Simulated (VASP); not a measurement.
# CoSi2 (Fm-3m) in VASP: a series of runs

Runs on CoSi2. Level: PBE. Tasks: single point.

All numbers are computed with VASP 6.6.1; they aren't measurements. Logs are shortened: lines on timing, memory, paths and dates and some standing lists are left out, and cuts for length are marked.

## 1. The cell of the first run

The structure is cubic, space group Fm-3m (No. 225). Conventional cell: a = 5.401 Å, b = 5.401 Å, c = 5.401 Å, α = 90.00°, β = 90.00°, γ = 90.00°. Within 3.1 Å of Co (site symmetry m-3m) lie 8 Si at 2.34 Å. Within 3.1 Å of Si (site symmetry -43m) lie 4 Co at 2.34 Å and 6 Si at 2.70 Å.

## 2. Single point, PBE

File INCAR:

```
  PREC = Accurate
  ENCUT = 600
  EDIFF = 1E-6
  ISMEAR = -1
  SIGMA = 0.5
  LREAL = F
  LASPH = T
  NELM = 120
  ALGO = Normal
  ISIF = 2
  LWAVE = F
  LCHARG = T
  GGA = PE
  LELF = T
  LVHAR = T
  NBANDS = 46
  GGA_COMPAT = F
```

File KPOINTS:

```
Automatic mesh
0
Gamma
  3 3 3
```

File POSCAR:

```
CoSi2
1.0
    5.4005860036      0.0000000000      0.0000000000
    0.0000000000      5.4005860036      0.0000000000
    0.0000000000      0.0000000000      5.4005860036
Co Si
4 8
Direct
    0.0000000000      0.0000000000      0.0000000000
    0.0000000000      0.5000000000      0.5000000000
    0.5000000000      0.0000000000      0.5000000000
    0.5000000000      0.5000000000      0.0000000000
    0.2500000000      0.2500000000      0.7500000000
    0.2500000000      0.7500000000      0.2500000000
    0.7500000000      0.2500000000      0.2500000000
    0.7500000000      0.7500000000      0.7500000000
    0.2500000000      0.2500000000      0.2500000000
    0.2500000000      0.7500000000      0.7500000000
    0.7500000000      0.2500000000      0.7500000000
    0.7500000000      0.7500000000      0.2500000000
```

Potentials or basis: VASP PAW PBE potentials, release 64 (Co, Si).

Launch:

```console
$ cat potpaw_PBE.64/Co/POTCAR potpaw_PBE.64/Si/POTCAR > POTCAR
$ mpirun -np 1 vasp_std > vasp.out
```

OUTCAR:

```text
PREC = Accurate
   ENCUT = 600
   EDIFF = 1E-6
   ISMEAR = -1
   LREAL = F
   LASPH = T
   NELM = 120
   ISIF = 2
   GGA = PE

 ion  position               nearest neighbor table
   1  0.000  0.000  0.000-   5 2.34   6 2.34   7 2.34   8 2.34   9 2.34  10 2.34  11 2.34  12 2.34

   2  0.000  0.500  0.500-   5 2.34   6 2.34   7 2.34   8 2.34   9 2.34  10 2.34  11 2.34  12 2.34

   3  0.500  0.000  0.500-   5 2.34   6 2.34   7 2.34   8 2.34   9 2.34  10 2.34  11 2.34  12 2.34

   4  0.500  0.500  0.000-   5 2.34   6 2.34   7 2.34   8 2.34   9 2.34  10 2.34  11 2.34  12 2.34

   5  0.250  0.250  0.750-   1 2.34   2 2.34   3 2.34   4 2.34   9 2.70  10 2.70  11 2.70   9 2.70
                            10 2.70  11 2.70
   6  0.250  0.750  0.250-   1 2.34   2 2.34   3 2.34   4 2.34   9 2.70  10 2.70  12 2.70  10 2.70
                             9 2.70  12 2.70
   7  0.750  0.250  0.250-   1 2.34   2 2.34   3 2.34   4 2.34   9 2.70  11 2.70  12 2.70  11 2.70
                            12 2.70   9 2.70
   8  0.750  0.750  0.750-   1 2.34   2 2.34   3 2.34   4 2.34  10 2.70  11 2.70  12 2.70  12 2.70
                            11 2.70  10 2.70
   9  0.250  0.250  0.250-   1 2.34   2 2.34   3 2.34   4 2.34   5 2.70   6 2.70   7 2.70   5 2.70
                             6 2.70   7 2.70
  10  0.250  0.750  0.750-   1 2.34   2 2.34   3 2.34   4 2.34   5 2.70   6 2.70   8 2.70   6 2.70
                             5 2.70   8 2.70
  11  0.750  0.250  0.750-   1 2.34   2 2.34   3 2.34   4 2.34   5 2.70   7 2.70   8 2.70   7 2.70
                             8 2.70   5 2.70
  12  0.750  0.750  0.250-   1 2.34   2 2.34   3 2.34   4 2.34   6 2.70   7 2.70   8 2.70   8 2.70
                             7 2.70   6 2.70

  LATTYP: Found a simple cubic cell.
 ALAT       =     5.4005860036

  Lattice vectors:

 A1 = (   5.4005860036,   0.0000000000,   0.0000000000)
 A2 = (   0.0000000000,   5.4005860036,   0.0000000000)
 A3 = (   0.0000000000,   0.0000000000,   5.4005860036)

Analysis of symmetry for initial positions (statically):
=====================================================================
 Subroutine PRICEL returns following result:

  LATTYP: Found a face centered cubic cell.
 ALAT       =     5.4005860036

  Lattice vectors:

 A1 = (   2.7002930018,  -2.7002930018,   0.0000000000)
 A2 = (   2.7002930018,   0.0000000000,   2.7002930018)
 A3 = (   0.0000000000,  -2.7002930018,   2.7002930018)

   4 primitive cells build up your supercell.

 Routine SETGRP: Setting up the symmetry group for a
 simple cubic supercell.

 Subroutine GETGRP returns: Found 48 space group operations
 (whereof 48 operations were pure point group operations)
 out of a pool of 48 trial point group operations.

The static configuration has the point symmetry O_h .

Analysis of symmetry for dynamics (positions and initial velocities):
=====================================================================
 Subroutine PRICEL returns following result:

  LATTYP: Found a face centered cubic cell.
 ALAT       =     5.4005860036

  Lattice vectors:

 A1 = (   2.7002930018,  -2.7002930018,   0.0000000000)
 A2 = (   2.7002930018,   0.0000000000,   2.7002930018)
 A3 = (   0.0000000000,  -2.7002930018,   2.7002930018)

   4 primitive cells build up your supercell.

 Routine SETGRP: Setting up the symmetry group for a
 simple cubic supercell.

 Subroutine GETGRP returns: Found 48 space group operations
 (whereof 48 operations were pure point group operations)
 out of a pool of 48 trial point group operations.

The dynamic configuration has the point symmetry O_h .

 Subroutine INISYM returns: Found 48 space group operations
 (whereof 48 operations are pure point group operations),
 and found     4 'primitive' translations

----------------------------------------------------------------------------------------

                                     Primitive cell

  volume of cell :      39.3788

  direct lattice vectors                    reciprocal lattice vectors
     2.700293002 -2.700293002  0.000000000     0.185165091 -0.185165091 -0.185165091
     2.700293002  0.000000000  2.700293002     0.185165091  0.185165091  0.185165091
     0.000000000 -2.700293002  2.700293002    -0.185165091 -0.185165091  0.185165091

  length of vectors
     3.818790986  3.818790986  3.818790986     0.320715346  0.320715346  0.320715346

  position of ions in fractional coordinates (direct lattice)
     0.000000000  0.000000000  0.000000000
     0.250000000  0.250000000  0.250000000
     0.750000000  0.750000000  0.750000000

  ion indices of the primitive-cell ions
   primitive index   ion index
                 1           1
                 2           5
                 3           9

----------------------------------------------------------------------------------------

 KPOINTS: Automatic mesh

Automatic generation of k-mesh.
 Grid dimensions read from file:
 generate k-points for:    3    3    3

 Generating k-lattice:

  Cartesian coordinates                     Fractional coordinates (reciprocal lattice)
     0.061721697  0.000000000  0.000000000     0.333333333  0.000000000  0.000000000
     0.000000000  0.061721697  0.000000000     0.000000000  0.333333333  0.000000000
     0.000000000  0.000000000  0.061721697     0.000000000  0.000000000  0.333333333

  Length of vectors
     0.061721697  0.061721697  0.061721697

  Shift w.r.t. Gamma in fractional coordinates (k-lattice)
     0.000000000  0.000000000  0.000000000

 Subroutine IBZKPT returns following result:
 ===========================================

 Found      4 irreducible k-points:

 Following reciprocal coordinates:
            Coordinates               Weight
  0.000000  0.000000  0.000000      1.000000
  0.333333  0.000000  0.000000      6.000000
  0.333333  0.333333  0.000000     12.000000
  0.333333  0.333333  0.333333      8.000000
   k-points           NKPTS =      4   k-points in BZ     NKDIM =      4   number of bands    NBANDS=     46
   number of dos      NEDOS =    301   number of ions     NIONS =     12
   total plane-waves  NPLWV = 110592
   dimension x,y,z NGX =    48 NGY =   48 NGZ =   48
   dimension x,y,z NGXF=    96 NGYF=   96 NGZF=   96
   ions per type =               4   8
   NGX,Y,Z   is equivalent  to a cutoff of  14.78, 14.78, 14.78 a.u.
   NGXF,Y,Z  is equivalent  to a cutoff of  29.55, 29.55, 29.55 a.u.
 SYSTEM =  unknown system
   PREC   = accura    normal or accurate (medium, high low for compatibility)
   ISTART =      0    job   : 0-new  1-cont  2-samecut
   ICHARG =      2    charge: 1-file 2-atom 10-const
   ISPIN  =      1    spin polarized calculation?
   LNONCOLLINEAR =      F non collinear calculations
   LSORBIT =      F    spin-orbit coupling
   LASPH  =      T    aspherical Exc in radial PAW
   ENCUT  =  600.0 eV  44.10 Ry    6.64 a.u.  10.79 10.79 10.79*2*pi/ulx,y,z
   NELM   =    120;   NELMIN=  2; NELMDL= -5     # of ELM steps
   EDIFF  = 0.1E-05   stopping-criterion for ELM
   LREAL  =      F    real-space projection
   EDIFFG = 0.1E-04   stopping-criterion for IOM
   NSW    =      0    number of steps for IOM
   IBRION =     -1    ionic relax: 0-MD 1-quasi-New 2-CG
   NFREE  =      0    steps in history (QN), initial steepest desc. (CG)
   ISIF   =      2    stress and relaxation
   ISYM   =      2    0-nonsym 1-usesym 2-fastsym
   POTIM  = 0.5000    time-step for ionic-motion
   TEBEG  =    0.0;   TEEND  =   0.0 temperature during run
   PSTRESS=    0.0 pullay stress
   NELECT =      68.0000    total number of electrons
   NUPDOWN=      -1.0000    fix difference up-down
   EMIN   =  10.00;   EMAX   =-10.00  energy-range for DOS
   EFERMI =   0.00;   METHOD = LEGACY
   ISMEAR =    -1;   SIGMA  =   0.50  broadening in eV -4-tet -1-fermi 0-gaus
   EFERMI_NEDOS =   21; number of points for ismear=-14 and -15
   IALGO  =     38    algorithm
   IMIX   =      4    mixing-type and parameters
     AMIX     =   0.40;   BMIX     =  1.00
     AMIX_MAG =   1.60;   BMIX_MAG =  1.00
  volume/ion in A,a.u.               =      13.13        88.58
  Fermi-wavevector in a.u.,A,eV,Ry     =   1.237286  2.338132 20.828856  1.530878
  Thomas-Fermi vector in A             =   2.371860
   LORBIT       =      0    0 simple, 1 ext, 2 COOP (PROOUT), +10 PAW based schemes
   GGA     = PE    functional components
   LHFCALC =     F    Hartree Fock is set to
   AEXX    =    0.0000 exact exchange contribution
   IVDW    =     0    specifies the selected vdW correction
   LEPSILON=     F    determine dielectric tensor
   LRPA    =     F    only Hartree local field effects (RPA)
 non-spin polarized calculation
  energy-cutoff  :      600.00
  volume of cell :      157.52
 maximum number of plane-waves:      5271
 NGX is ok and might be reduce to    48

 number of electron      67.9999999 magnetization

 Free energy of the ion-electron system (eV)
  ---------------------------------------------------
  ext. energy  EPLUGINS =         0.00000000
  ---------------------------------------------------
  free energy    TOTEN  =       -79.20886040 eV

  energy without entropy =      -74.96255883  energy(sigma->0) =      -77.08570962

 E-fermi :  10.0778     XC(G=0): -11.6344

 val. band max:        9.4691772350   @ k =   0.3333   0.3333   0.0000
 cond. band min:      10.1984825764   @ k =   0.3333   0.3333   0.3333
 fundamental gap:      0.7293053414
 Fermi energy:        10.0778058034

 k-point     1 :       0.0000    0.0000    0.0000
  band No.  band energies     occupation
      1      -3.1658      2.00000
      2       0.8090      2.00000
      3       0.8090      2.00000
      4       0.8090      2.00000
      5       2.7188      2.00000
      6       2.7188      2.00000
[... 38 lines left out ...]
     45      13.1917      0.00394
     46      13.1917      0.00394

 k-point     2 :       0.3333    0.0000    0.0000
  band No.  band energies     occupation
      1      -2.6167      2.00000
      2      -1.0259      2.00000
      3       1.2326      2.00000
      4       1.2326      2.00000
      5       2.3877      2.00000
      6       2.3877      2.00000
[... 38 lines left out ...]
     45      14.2647      0.00046
     46      14.8998      0.00013

 k-point     3 :       0.3333    0.3333    0.0000
  band No.  band energies     occupation
      1      -2.0777      2.00000
      2      -0.5219      2.00000
      3      -0.5219      2.00000
      4       0.9076      2.00000
      5       1.6532      2.00000
      6       2.8004      2.00000
[... 38 lines left out ...]
     45      14.7916      0.00016
     46      14.8266      0.00015

 k-point     4 :       0.3333    0.3333    0.3333
  band No.  band energies     occupation
      1      -1.5514      2.00000
      2      -0.0487      2.00000
      3      -0.0487      2.00000
      4      -0.0487      2.00000
      5       1.4263      2.00000
      6       1.4263      2.00000
[... 38 lines left out ...]
     45      14.0100      0.00077
     46      14.0100      0.00077

------------------------ aborting loop because EDIFF is reached ----------------------------------------

  FORCE on cell =-STRESS in cart. coord.  units (eV):
  Direction    XX          YY          ZZ          XY          YZ          ZX
  --------------------------------------------------------------------------------------
  -------------------------------------------------------------------------------------
  Total       -0.2322479     -0.2322479     -0.2322479     -0.0000000      0.0000000     -0.0000000
  in kB       -2.3623257     -2.3623257     -2.3623257     -0.0000000      0.0000000     -0.0000000
  external PRESSURE =      -2.3623257 kB  Pullay stress =       0.0000000 kB

 VOLUME and BASIS-vectors are now :
 -----------------------------------------------------------------------------
  energy-cutoff  :      600.00
  volume of cell :      157.52
      direct lattice vectors                 reciprocal lattice vectors
     5.400586004  0.000000000  0.000000000     0.185165091  0.000000000  0.000000000
     0.000000000  5.400586004  0.000000000     0.000000000  0.185165091  0.000000000
     0.000000000  0.000000000  5.400586004     0.000000000  0.000000000  0.185165091

 POSITION                                       TOTAL-FORCE (eV/Angst)
 -----------------------------------------------------------------------------------
      0.00000      0.00000      0.00000        -0.000000     -0.000000      0.000000
      0.00000      2.70029      2.70029        -0.000000      0.000000     -0.000000
      2.70029      0.00000      2.70029         0.000000      0.000000      0.000000
      2.70029      2.70029      0.00000        -0.000000      0.000000      0.000000
      1.35015      1.35015      4.05044         0.000000     -0.000000      0.000000
      1.35015      4.05044      1.35015         0.000000     -0.000000     -0.000000
      4.05044      1.35015      1.35015         0.000000     -0.000000     -0.000000
      4.05044      4.05044      4.05044         0.000000     -0.000000      0.000000
      1.35015      1.35015      1.35015         0.000000     -0.000000     -0.000000
      1.35015      4.05044      4.05044         0.000000     -0.000000      0.000000
      4.05044      1.35015      4.05044         0.000000     -0.000000     -0.000000
      4.05044      4.05044      1.35015         0.000000     -0.000000     -0.000000
 -----------------------------------------------------------------------------------
    total drift:                                0.000000     -0.000000     -0.000000

  FREE ENERGIE OF THE ION-ELECTRON SYSTEM (eV)
  ---------------------------------------------------
  free  energy   TOTEN  =       -79.2088604040 eV

  energy  without entropy=      -74.9625588311  energy(sigma->0) =      -77.08570962
```

Run time: 62 s. Hardware: 1 thread of AMD EPYC 7R13 (Zen 3), shared host; peak memory 0.28 GiB.

What came out:

| Item | Value |
| --- | --- |
| Free energy | -79.2089 eV |
| Pressure | -0.2 GPa |
| Band gap on the k mesh | zero (bands 34 and 35 overlap by 0.99 eV) |

Caveat: the k points lie up to 0.39 Å⁻¹ apart, too coarse for converged energies and pressures of a metal; so wide a smearing shifts energies and pressures; the run has no spin polarisation. Spin polarisation is off, so any magnetic state and its effect on volume and gap are missing.

## 3. Single point, PBE

This run uses another cell than the first one: it holds 3 atoms, not 12.

File INCAR:

```
ALGO     = Normal         # electronic algorithm
EDIFF    = 1E-6           # SCF threshold, eV
ENCUT    = 600            # plane-wave cutoff, eV
GGA      = PE             # functional
GGA_COMPAT= False        
ISIF     = 2              # what is computed and relaxed
ISMEAR   = -1             # smearing method
LASPH    = True           # aspherical terms in the spheres
LCHARG   = False          # write CHGCAR
LREAL    = False          # projectors in reciprocal space
LWAVE    = False          # write WAVECAR
NBANDS   = 16             # bands
NELM     = 120            # most SCF steps
PREC     = Accurate       # precision mode
SIGMA    = 0.5            # smearing width, eV
```

File KPOINTS:

```
k-points
0
Gamma
  13 13 13
```

File POSCAR:

```
CoSi2
1.0
    0.0000000000      2.7002930018      2.7002930018
    2.7002930018      0.0000000000      2.7002930018
    2.7002930018      2.7002930018      0.0000000000
Co Si
1 2
Direct
    0.0000000000      0.0000000000      0.0000000000
    0.7500000000      0.7500000000      0.7500000000
    0.2500000000      0.2500000000      0.2500000000
```

Potentials or basis: VASP PAW PBE potentials, release 64 (Co, Si).

Launch:

```console
$ cat potpaw_PBE.64/Co/POTCAR potpaw_PBE.64/Si/POTCAR > POTCAR
$ mpirun -np 1 vasp_std > vasp.out
```

OUTCAR:

```text
EDIFF = 1E-6
   ENCUT = 600
   GGA = PE
   ISIF = 2
   ISMEAR = -1
   LASPH = True
   LREAL = False
   NELM = 120
   PREC = Accurate

 ion  position               nearest neighbor table
   1  0.000  0.000  0.000-   2 2.34   2 2.34   2 2.34   2 2.34   3 2.34   3 2.34   3 2.34   3 2.34

   2  0.750  0.750  0.750-   1 2.34   1 2.34   1 2.34   1 2.34   3 2.70   3 2.70   3 2.70   3 2.70
                             3 2.70   3 2.70
   3  0.250  0.250  0.250-   1 2.34   1 2.34   1 2.34   1 2.34   2 2.70   2 2.70   2 2.70   2 2.70
                             2 2.70   2 2.70
[... 653 lines left out ...]
  Direction    XX          YY          ZZ          XY          YZ          ZX
  --------------------------------------------------------------------------------------
  -------------------------------------------------------------------------------------
  Total       -0.0679597     -0.0679597     -0.0679597      0.0000000      0.0000000      0.0000000
  in kB       -2.7650271     -2.7650271     -2.7650271      0.0000000      0.0000000      0.0000000
  external PRESSURE =      -2.7650271 kB  Pullay stress =       0.0000000 kB

 VOLUME and BASIS-vectors are now :
 -----------------------------------------------------------------------------
  energy-cutoff  :      600.00
  volume of cell :       39.38
      direct lattice vectors                 reciprocal lattice vectors
     0.000000000  2.700293002  2.700293002    -0.185165091  0.185165091  0.185165091
     2.700293002  0.000000000  2.700293002     0.185165091 -0.185165091  0.185165091
     2.700293002  2.700293002  0.000000000     0.185165091  0.185165091 -0.185165091

 POSITION                                       TOTAL-FORCE (eV/Angst)
 -----------------------------------------------------------------------------------
      0.00000      0.00000      0.00000        -0.000000     -0.000000     -0.000000
      4.05044      4.05044      4.05044        -0.000000     -0.000000     -0.000000
      1.35015      1.35015      1.35015         0.000000      0.000000      0.000000
 -----------------------------------------------------------------------------------
    total drift:                                0.000000     -0.000000      0.000000

  FREE ENERGIE OF THE ION-ELECTRON SYSTEM (eV)
  ---------------------------------------------------
  free  energy   TOTEN  =       -19.7890221610 eV

  energy  without entropy=      -18.7023410085  energy(sigma->0) =      -19.24568158
```

OSZICAR:

```text
N       E                     dE             d eps       ncg     rms          rms(c)
DAV:   1     0.634864580800E+02    0.63486E+02   -0.73806E+03  2688   0.113E+03
DAV:   2    -0.179470944022E+02   -0.81434E+02   -0.73272E+02  2960   0.212E+02
DAV:   3    -0.213007010529E+02   -0.33536E+01   -0.32834E+01  3592   0.471E+01
DAV:   4    -0.213597952677E+02   -0.59094E-01   -0.59051E-01  3088   0.585E+00
DAV:   5    -0.213616745210E+02   -0.18793E-02   -0.18792E-02  3672   0.111E+00    0.147E+01
DAV:   6    -0.263141125542E+02   -0.49524E+01   -0.32577E+01  2880   0.114E+02    0.210E+01
DAV:   7    -0.198014357112E+02    0.65127E+01   -0.13742E+01  3392   0.874E+01    0.304E+00
DAV:   8    -0.198283620681E+02   -0.26926E-01   -0.10062E+00  3504   0.771E+00    0.216E+00
DAV:   9    -0.197896226736E+02    0.38739E-01   -0.12285E-01  3088   0.637E+00    0.537E-01
DAV:  10    -0.197894387774E+02    0.18390E-03   -0.10390E-02  3704   0.186E+00    0.220E-01
DAV:  11    -0.197889818489E+02    0.45693E-03   -0.16091E-03  3448   0.758E-01    0.449E-02
DAV:  12    -0.197890304676E+02   -0.48619E-04   -0.17098E-04  3624   0.110E-01    0.283E-02
DAV:  13    -0.197890221006E+02    0.83670E-05   -0.16943E-05  3744   0.733E-02    0.113E-02
DAV:  14    -0.197890221610E+02   -0.60360E-07   -0.19481E-06  2240   0.154E-02
   1 F= -.19789022E+02 E0= -.19245682E+02  d E =-.108668E+01
```

It took 65 s on 1 thread of AMD EPYC 7R13 (Zen 3), shared host; peak memory 0.19 GiB.

What came out:

- Free energy: -19.7890 eV
- Pressure: -0.3 GPa
- Band gap on the k mesh: zero (an odd number of electrons rules out a gap without spin polarisation)

Levels at points of the mesh, in eV from the Fermi level:
| k point | band 6 | band 7 | band 8 | band 9 | band 10 | band 11 | band 12 | band 13 |
| --- | --- | --- | --- | --- | --- | --- | --- | --- |
| (0.00, 0.00, 0.00) | -2.21 | 0.25 | 2.97 | 2.97 | 2.97 | 3.13 | 3.13 | 3.13 |

Caveat: so wide a smearing shifts energies and pressures; the run has no spin polarisation. Spin polarisation is off, so any magnetic state and its effect on volume and gap are missing.

The gap in the log of VASP goes by the Fermi energy; the results here count the filled bands.